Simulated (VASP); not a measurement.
Input of a VASP 6.6.1 run:

The input INCAR:

```
  PREC = Accurate
  ENCUT = 600
  EDIFF = 1E-8
  ISMEAR = 0
  SIGMA = 0.01
  LREAL = F
  LASPH = T
  NELM = 80
  ALGO = Normal
  ISIF = 3
  LWAVE = F
  LCHARG = T
  GGA = PS
  NBANDS = 16
  IBRION = 6
  NFREE = 2
  POTIM = 0.015
  NSW = 1
```

Contents of KPOINTS:

```
regular mesh
0
Gamma
  7 7 7
```

File POSCAR:

```
ZnS
1.0
    0.0000000000      2.7020000000      2.7020000000
    2.7020000000      0.0000000000      2.7020000000
    2.7020000000      2.7020000000      0.0000000000
Zn S
1 1
Direct
    0.7500000000      0.7500000000      0.7500000000
    0.0000000000      0.0000000000      0.0000000000
```

Potentials or basis: VASP PAW PBE potentials, release 64 (Zn, S).

The run is started by

```bash
$ cat potpaw_PBE.64/Zn/POTCAR potpaw_PBE.64/S/POTCAR > POTCAR
$ mpirun -np 1 vasp_std > vasp.out
```

(1) What does it give for the elastic constants C11, C12, C44?

(2) Predict the Voigt bulk modulus.

(3) Estimate the highest phonon frequency at Γ, LO-TO splitting left out.

## Answers

(1) 99, 56, 48 GPa.

(2) 71 GPa.

(3) 267 cm⁻¹.

On the elastic constants: the cell is under a tension of 1.8 GPa (a pressure of −1.8 GPa), the mean of the first three numbers on the first "in kB" line of OUTCAR. VASP's IBRION = 6 tables leave the pressure out of the nine constants of the upper-left block (C11, C12, …, C33). This is a convention, and it matters only for a stressed cell: the moduli and the test of stability need the slopes of stress against strain, which include it. So 1.8 GPa was taken from those nine, and the others, such as C44, are unchanged. That makes C11 99 GPa in place of 101, and the Voigt bulk modulus 71 GPa in place of 73.

Caveat: the cell is under stress, which shifts elastic constants; the PAW data sets were made with another functional, which shifts forces and pressure a little.

Timing: the PBEsol elastic-constant run behind this (2 atoms in its input) took 4.6 min of wall time on one MPI rank of Intel Xeon Platinum 8559C (Emerald Rapids). The host was shared with other jobs.
